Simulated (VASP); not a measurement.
Runs of VASP 6.6.1 on MnO. The structure is that of space group F-43m (No. 216), or close to it. The cells are those of the table. 

| level | cell | k mesh | grid for exact exchange (PRECFOCK) | share of exact exchange | screening parameter | gap on the mesh (eV) | pressure (GPa) | moment (μB) |
| --- | --- | --- | --- | --- | --- | --- | --- | --- |
| PBE | a = 3.411, b = 3.411, c = 3.446 Å, angles 59.7, 59.7, 60.7°, 2 atoms | 8 × 8 × 8 | - | - | - | - | -2.5 | 5.00 |
| PBE | a = 3.446 Å, angles 60.0°, 2 atoms | 8 × 8 × 8 | - | - | - | none | -4.5 | 5.00 |
| HSE06 | a = 3.384 Å, angles 60.0°, 2 atoms | 5 × 5 × 5 | Normal | 0.25 | 0.2079 1/Å | 0.29 | 0.7 | 5.00 |
| r2SCAN0 | a = 3.446 Å, angles 60.0°, 2 atoms | 5 × 5 × 5 | Normal | 0.25 | - | 1.49 | (b) | 5.00 |
| PBE | a = 3.463, b = 3.463, c = 3.446 Å, angles 60.2, 60.2, 59.7°, 2 atoms | 8 × 8 × 8 | - | - | - | none | -5.5 | 5.00 |
| PBE | a = 3.480, b = 3.480, c = 3.446 Å, angles 60.3, 60.3, 59.3°, 2 atoms | 8 × 8 × 8 | - | - | - | none | (c) | 5.00 |
| PBE | a = 3.429, b = 3.429, c = 3.446 Å, angles 59.8, 59.8, 60.3°, 2 atoms | 8 × 8 × 8 | - | - | - | - | -3.5 | 5.00 |
| PBE | a = 3.515, b = 3.515, c = 3.446 Å, angles 60.7, 60.7, 58.7°, 2 atoms | 8 × 8 × 8 | - | - | - | none | (a) | 5.00 |

Alike in all rows: task single point; potentials or basis VASP PAW PBE potentials, release 64 (Mn_pv, O); spin collinear, ferromagnetic start; cutoff (eV) 520; smearing fermi-dirac 0.05 eV.

Q: Fill in the values left out.

A: (a) -8.0; (b) -7.0; (c) -6.4.

Caveats: some runs use coarse meshes; a cell with one magnetic atom can't hold antiferromagnetic order, which such compounds often take; semilocal functionals often make such compounds metallic where correlation or magnetic order opens a gap, which also shifts bond lengths (at least some runs); the cell stands under tension (at least some runs); the PAW data sets were made with another functional, which shifts forces and pressure a little (at least some runs).

A gap of «none» marks levels without a gap at the run's occupations.

Wall time of the runs with 2 atoms in the input: PBE single point (6 runs), 53 s to 1.8 min each on one MPI rank of AMD EPYC 7R13; HSE06 single point, 20 min on one MPI rank of Intel Xeon Platinum 8375C (Ice Lake); r2SCAN0 single point, 38 min on one MPI rank of AMD EPYC 7R13 (Zen 3). Launch command: `mpirun -np 1 vasp_std > vasp.out`. Each time covers all that its run computed. The hosts were shared with other jobs.
